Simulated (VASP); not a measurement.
Set up this calculation in VASP 6.6.1, as the native input.

* Task: single point
* Functional: LDA
* Potentials or basis: VASP PAW LDA potentials, release 64 (Sc_sv, Pd)
* Cutoff: 400 eV
* k mesh: 5 × 5 × 1
* Occupations: methfessel-paxton, width 0.1 eV
* Spin: no spin polarisation
* Dipole correction: yes
* Further INCAR settings: ALGO = Normal; EDIFF = 1e-06; NBANDS = 40; NELMDL = -8

The structure of ScPd lies in POSCAR:

```
ScPd
1.0
    3.2830000000      0.0000000000      0.0000000000
    0.0000000000      3.2830000000      0.0000000000
    0.0000000000      0.0000000000     20.2075000000
Sc Pd
3 3
Direct
    0.5000000000      0.5000000000      0.3781516764
    0.5000000000      0.5000000000      0.5406161079
    0.5000000000      0.5000000000      0.7030805394
    0.0000000000      0.0000000000      0.2969194606
    0.0000000000      0.0000000000      0.4593838921
    0.0000000000      0.0000000000      0.6218483236
```

These files were run (other wordings do the same):

INCAR

```
  PREC = Accurate
  ENCUT = 400
  EDIFF = 1E-6
  ISMEAR = 1
  SIGMA = 0.1
  LREAL = F
  LASPH = T
  NELM = 120
  ALGO = Normal
  ISIF = 2
  LWAVE = F
  LCHARG = T
  LDIPOL = T
  IDIPOL = 3
  DIPOL = 0.5 0.5 0.500
  LELF = T
  LVHAR = T
  LVACPOTAV = T
  NBANDS = 40
  GGA_COMPAT = F
  NELMDL = -8
```

KPOINTS

```
regular mesh
0
Gamma
  5 5 1
```

Potentials or basis: VASP PAW LDA potentials, release 64 (Sc_sv, Pd).

The run is started by

```console
$ cat potpaw_LDA.64/Sc_sv/POTCAR potpaw_LDA.64/Pd/POTCAR > POTCAR
$ mpirun -np 1 vasp_std > vasp.out
```

It gave:

```json
{"Largest force": "1.631 eV/Å", "Band gap on the k mesh": "zero (an odd number of electrons rules out a gap without spin polarisation)"}
```

Caveat: the k points lie up to 0.38 Å⁻¹ apart, too coarse for converged energies and pressures of a metal.

It took 110 s on 1 thread of Intel(R) Xeon(R) Platinum 8259CL CPU @ 2.50GHz (Skylake/Cascade Lake), on a shared host, peak memory 0.22 GiB.
